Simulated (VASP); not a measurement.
# W in VASP: notebook

The runs below take W through relaxation of the atoms, single point, with PBE.

All numbers are computed with VASP 6.6.1; they aren't measurements. Logs are shortened: lines on timing, memory, paths and dates and some standing lists are left out, and cuts for length are marked.

### 1 The cell of the first run

The cell holds a slab with vacuum, 3 atoms: a = 2.757 Å, b = 2.757 Å, c = 20.502 Å, α = 90.00°, β = 90.00°, γ = 109.47°.

### 2 Relaxation of the atoms, PBE

INCAR reads:

```
SYSTEM = W
PREC     = Accurate       ! precision mode
ENCUT    = 520            ! plane-wave cutoff, eV
EDIFF    = 1E-6           ! SCF threshold, eV
ISMEAR   = -1             ! smearing method
SIGMA    = 0.1            ! smearing width, eV
LREAL    = .FALSE.        ! projectors in reciprocal space
LASPH    = .TRUE.         ! aspherical terms in the spheres
NELM     = 100            ! most SCF steps
ALGO     = Normal         ! electronic algorithm
ISIF     = 2              ! what is computed and relaxed
LWAVE    = .FALSE.        ! write WAVECAR
LCHARG   = .FALSE.        ! write CHGCAR
LDIPOL   = .TRUE.       
IDIPOL   = 3            
DIPOL    = 0.5 0.5 0.500
GGA      = PE             ! functional
IBRION   = 2              ! ionic algorithm
NSW      = 60             ! ionic steps
EDIFFG   = -0.01          ! ionic threshold
KPAR     = 2
```

KPOINTS reads:

```
Automatic mesh
0
G
  13 13 1
  0 0 0
```

POSCAR reads:

```
W
1.0
    2.7570193921      0.0000000000      0.0000000000
   -0.9190064640      2.5993428107      0.0000000000
    0.0000000000      0.0000000000     20.5022000000
W
3
Direct
    0.0000000000      0.0000000000      0.3902021780
    0.5000000000      0.5000000000      0.5000000000
    0.0000000000      0.0000000000      0.6097978220
```

Potentials or basis: VASP PAW PBE potentials, release 64 (W_sv).

The run is started by

```sh
cat potpaw_PBE.64/W_sv/POTCAR > POTCAR
mpirun -np 2 vasp_std > vasp.out
```

OUTCAR:

```text
SYSTEM = W
   PREC = Accurate
   ENCUT = 520
   EDIFF = 1E-6
   ISMEAR = -1
   LREAL = .FALSE.
   LASPH = .TRUE.
   NELM = 100
   ISIF = 2
   GGA = PE
   IBRION = 2
   NSW = 60
   EDIFFG = -0.01

 ion  position               nearest neighbor table
   1  0.000  0.000  0.390-   2 2.76   2 2.76   2 3.18   2 3.18
   2  0.500  0.500  0.500-   1 2.76   3 2.76   1 2.76   3 2.76   1 3.18   3 3.18   1 3.18   3 3.18

   3  0.000  0.000  0.610-   2 2.76   2 2.76   2 3.18   2 3.18

  LATTYP: Found a base centered orthorhombic cell.
 ALAT       =     3.1835317764
 B/A-ratio  =     1.4142135624
 C/A-ratio  =     6.4400802128

  Lattice vectors:

 A1 = (   2.7570193921,   0.0000000000,   0.0000000000)
 A2 = (  -0.9190064640,   2.5993428107,   0.0000000000)
 A3 = (   0.0000000000,   0.0000000000,  20.5022000000)

Analysis of symmetry for initial positions (statically):
=====================================================================
 Subroutine PRICEL returns:
 Original cell was already a primitive cell.

 Routine SETGRP: Setting up the symmetry group for a
 base centered orthorhombic supercell.

 Subroutine GETGRP returns: Found  8 space group operations
 (whereof  8 operations were pure point group operations)
 out of a pool of  8 trial point group operations.

The static configuration has the point symmetry D_2h.

Analysis of symmetry for dynamics (positions and initial velocities):
=====================================================================
 Subroutine PRICEL returns:
 Original cell was already a primitive cell.

 Routine SETGRP: Setting up the symmetry group for a
 base centered orthorhombic supercell.

 Subroutine GETGRP returns: Found  8 space group operations
 (whereof  8 operations were pure point group operations)
 out of a pool of  8 trial point group operations.

The dynamic configuration has the point symmetry D_2h.

 Subroutine INISYM returns: Found  8 space group operations
 (whereof  8 operations are pure point group operations),
 and found     1 'primitive' translations

----------------------------------------------------------------------------------------

                                     Primitive cell
[... 125 lines left out ...]
 non-spin polarized calculation
  energy-cutoff  :      520.00
  volume of cell :      146.93
 maximum number of plane-waves:      3988
 NGX is ok and might be reduce to    24

--------------------------------------- Ionic step        1  -------------------------------------------

 number of electron      41.9999998 magnetization

 Free energy of the ion-electron system (eV)
  ---------------------------------------------------
  ext. energy  EPLUGINS =         0.00000000
  ---------------------------------------------------
  free energy    TOTEN  =       -35.87384606 eV

  energy without entropy =      -35.78115678  energy(sigma->0) =      -35.82750142

------------------------ aborting loop because EDIFF is reached ----------------------------------------

  FORCE on cell =-STRESS in cart. coord.  units (eV):
  Direction    XX          YY          ZZ          XY          YZ          ZX
  --------------------------------------------------------------------------------------
  -------------------------------------------------------------------------------------
  Total       -4.6547873     -5.1880449     -2.7245368     -0.7541401      0.0000000      0.0000000
  in kB      -50.7582430    -56.5731632    -29.7097784     -8.2235390      0.0000000      0.0000000
  external PRESSURE =     -45.6803949 kB  Pullay stress =       0.0000000 kB
[... 24 lines left out ...]
--------------------------------------- Ionic step        2  -------------------------------------------

 number of electron      41.9999998 magnetization

 dipolmoment           0.000000      0.000000     -0.000000 electrons x Angstroem

------------------------ aborting loop because EDIFF is reached ----------------------------------------

  FORCE on cell =-STRESS in cart. coord.  units (eV):
  Direction    XX          YY          ZZ          XY          YZ          ZX
  --------------------------------------------------------------------------------------
  -------------------------------------------------------------------------------------
  Total       -4.0707075     -4.6141306     -1.5831446     -0.7685163      0.0000000      0.0000000
  in kB      -44.3891298    -50.3149004    -17.2634388     -8.3803053      0.0000000      0.0000000
  external PRESSURE =     -37.3224897 kB  Pullay stress =       0.0000000 kB
[... 24 lines left out ...]
--------------------------------------- Ionic step        3  -------------------------------------------

 number of electron      41.9999998 magnetization

 dipolmoment           0.000000      0.000000      0.000000 electrons x Angstroem

 Free energy of the ion-electron system (eV)
  ---------------------------------------------------
  ext. energy  EPLUGINS =         0.00000000
  ---------------------------------------------------
  free energy    TOTEN  =       -35.91419521 eV

  energy without entropy =      -35.82568671  energy(sigma->0) =      -35.86994096

 E-fermi :   0.4918     XC(G=0):  -5.4374

 val. band max:        0.4689225752   @ k =  -0.4615   0.4615   0.0000
 cond. band min:       0.5080500626   @ k =   0.4615   0.3077   0.0000
 fundamental gap:      0.0391274874
 Fermi energy:         0.4918237420

 k-point     1 :       0.0000    0.0000    0.0000
  band No.  band energies     occupation
      1     -73.6505      2.00000
      2     -73.4785      2.00000
      3     -73.4603      2.00000
      4     -38.3479      2.00000
      5     -37.8545      2.00000
      6     -37.6065      2.00000
[... 661 lines left out ...]
     24       2.7947      0.00000
     25       2.8230      0.00000

 [... further k-points ...]

------------------------ aborting loop because EDIFF is reached ----------------------------------------

 vacuum level on the upper side and lower side of the slab       (xc-potential included)        -0.019        -0.019

  FORCE on cell =-STRESS in cart. coord.  units (eV):
  Direction    XX          YY          ZZ          XY          YZ          ZX
  --------------------------------------------------------------------------------------
  -------------------------------------------------------------------------------------
  Total       -3.2865205     -3.8364059      0.0022447     -0.7776555      0.0000000      0.0000000
  in kB      -35.8379434    -41.8341830      0.0244769     -8.4799634      0.0000000      0.0000000
  external PRESSURE =     -25.8825499 kB  Pullay stress =       0.0000000 kB
[... 18 lines left out ...]
  FREE ENERGIE OF THE ION-ELECTRON SYSTEM (eV)
  ---------------------------------------------------
  free  energy   TOTEN  =       -35.9141952090 eV

  energy  without entropy=      -35.8256867100  energy(sigma->0) =      -35.86994096

 reached required accuracy - stopping structural energy minimisation

 vacuum level on the upper side and lower side of the slab         5.316         5.316
```

It took 2.2 min on 2 MPI ranks of Intel Xeon 6975P-C (Granite Rapids), shared host; peak memory 0.37 GiB.

What came out:

| Property | Result |
| --- | --- |
| Free energy | -35.9142 eV |
| Energy gained by relaxing | 13.4 meV/atom |
| Ionic steps | 3 |
| Largest force after relaxing | 0.007 eV/Å |
| Band gap on the k mesh | zero (bands 21 and 22 overlap by 1.77 eV) |

Forces in eV/Å, atoms in the order of the input:
```
W    0.000  0.000 -0.007
W    0.000  0.000  0.000
W    0.000  0.000  0.007
```

The path:
| step | energy change (eV) | largest force (eV/Å) | pressure (GPa) |
| --- | --- | --- | --- |
| 1 | 0.0000 | 0.5979 | -4.57 |
| 2 | -0.0274 | 0.3490 | -3.73 |
| 3 | -0.0403 | 0.0073 | -2.59 |

Final structure:
```cif
data_structure
_symmetry_space_group_name_H-M 'P 1'
_symmetry_Int_Tables_number 1
_cell_length_a 2.7570
_cell_length_b 2.7570
_cell_length_c 20.5022
_cell_angle_alpha 90.000
_cell_angle_beta 90.000
_cell_angle_gamma 109.471
_cell_volume 146.93
loop_
_atom_site_label
_atom_site_type_symbol
_atom_site_fract_x
_atom_site_fract_y
_atom_site_fract_z
_atom_site_occupancy
W1 W 0.00000 0.00000 0.39341 1
W2 W 0.50000 0.50000 0.50000 1
W3 W 0.00000 0.00000 0.60659 1
```

Caveat: spin-orbit coupling is left out, which moves the levels of the heavy elements.

### 3 Relaxation of the atoms, PBE

INCAR reads:

```
ALGO = Normal
DIPOL = 0.5 0.5 0.500
EDIFF = 1E-6
EDIFFG = -0.01
ENCUT = 520
GGA = PE
IBRION = 2
IDIPOL = 3
ISIF = 2
ISMEAR = -1
KPAR = 2
LASPH = True
LCHARG = False
LDIPOL = True
LREAL = False
LWAVE = False
NELM = 80
NSW = 32
PREC = Accurate
SIGMA = 0.1
```

KPOINTS reads:

```
k-points
0
Gamma
  13 13 1
```

POSCAR reads:

```
W
1.0
    2.7570193921      0.0000000000      0.0000000000
   -0.9190064640      2.5993428107      0.0000000000
    0.0000000000      0.0000000000     20.5022000000
W
3
Direct
    0.0000000000      0.0000000000      0.3935330048
    0.5000000000      0.5000000000      0.4999999982
    0.0000000000      0.0000000000      0.6064669970
```

Potentials or basis: VASP PAW PBE potentials, release 64 (W_sv).

The run is started by

```sh
cat potpaw_PBE.64/W_sv/POTCAR > POTCAR
mpirun -np 2 vasp_std > vasp.out
```

Run time: 1.9 min. Hardware: 2 MPI ranks of Intel Xeon 6975P-C (Granite Rapids), shared host; peak memory 0.37 GiB.

Results (log left out):

```yaml
Free_energy: -35.9142 eV
Energy_gained_by_relaxing: 0.0 meV/atom
Ionic_steps: 3
Band_gap_on_the_k_mesh: zero (bands 21 and 22 overlap by 1.77 eV)
```

The path:
```tsv
step	energy change (eV)	largest force (eV/Å)	pressure (GPa)
1	0.0000	0.0331	-2.51
2	-0.0001	0.0160	-2.56
3	-0.0001	0.0006	-2.61
```

Final structure:
```
W
1.0
     2.75702    0.00000    0.00000
    -0.91901    2.59934    0.00000
     0.00000    0.00000   20.50220
W
3
Direct
  0.00000 0.00000 0.39338
  0.50000 0.50000 0.50000
  0.00000 0.00000 0.60662
```

Levels at points of the mesh, in eV from the Fermi level:
```
           k point  band 18  band 19  band 20  band 21  band 22  band 23  band 24  band 25
(0.00, 0.00, 0.00)    -1.46    -1.27    -1.05    -0.64    -0.54     0.74     1.82     2.03
```

Caveat: spin-orbit coupling is left out, which moves the levels of the heavy elements.

[end of part 1 of 2]

The gap in the log of VASP goes by the Fermi energy; the results here count the filled bands.